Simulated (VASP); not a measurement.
Set up this calculation in VASP 6.6.1, as the native input.

| Item | Value |
| --- | --- |
| Task | single point |
| Functional | PBE |
| Potentials or basis | VASP PAW PBE potentials, release 64 (Si, Sn_d) |
| Cutoff | 520 eV |
| k mesh | 6 × 6 × 10 |
| Occupations | gaussian, width 0.1 eV |
| Spin | no spin polarisation |
| Dipole correction | no |
| Further INCAR settings | ALGO = Fast; EDIFF = 1e-07; NBANDS = 38 |

The structure of SiSn4 lies in POSCAR:

```
SiSn4
1.0
    3.9203963705     -4.4644545380      0.0000000000
    3.9203963705      4.4644545380      0.0000000000
    0.0000000000      0.0000000000      3.8686917111
Si Sn
1 4
Direct
    0.5000000000      0.5000000000      0.5000000000
    0.8087945453      0.1912054547      0.5000000000
    0.2446120864      0.2446120864      0.0000000000
    0.7553879136      0.7553879136      0.0000000000
    0.1912054547      0.8087945453      0.5000000000
```

The cell was generated, and may not be a known phase.

The input as run:

INCAR

```
SYSTEM = SiSn4
ALGO = Fast
EDIFF = 1E-7
ENCUT = 520
GGA = PE
ISIF = 2
ISMEAR = 0
LASPH = .True.
LCHARG = .True.
LELF = .True.
LREAL = .False.
LVHAR = .True.
LWAVE = .False.
NBANDS = 38
NELM = 100
PREC = Accurate
SIGMA = 0.1
```

KPOINTS

```
k-points
0
Gamma
  6 6 10
  0 0 0
```

Potentials or basis: VASP PAW PBE potentials, release 64 (Si, Sn_d).

Command:

```console
$ cat potpaw_PBE.64/Si/POTCAR potpaw_PBE.64/Sn_d/POTCAR > POTCAR
$ mpirun -np 1 vasp_std > vasp.out
```

Results of the run:

```yaml
Pressure: -0.1 GPa
Largest_force: 0.005 eV/Å
Band_gap_on_the_k_mesh: zero (bands 30 and 31 overlap by 2.87 eV)
```

Caveat: spin-orbit coupling is left out, which moves the levels of the heavy elements.

Run time: 6.2 min on 1 thread of AMD EPYC 9755 128-Core Processor, with other jobs on the host, peak memory 0.42 GiB.
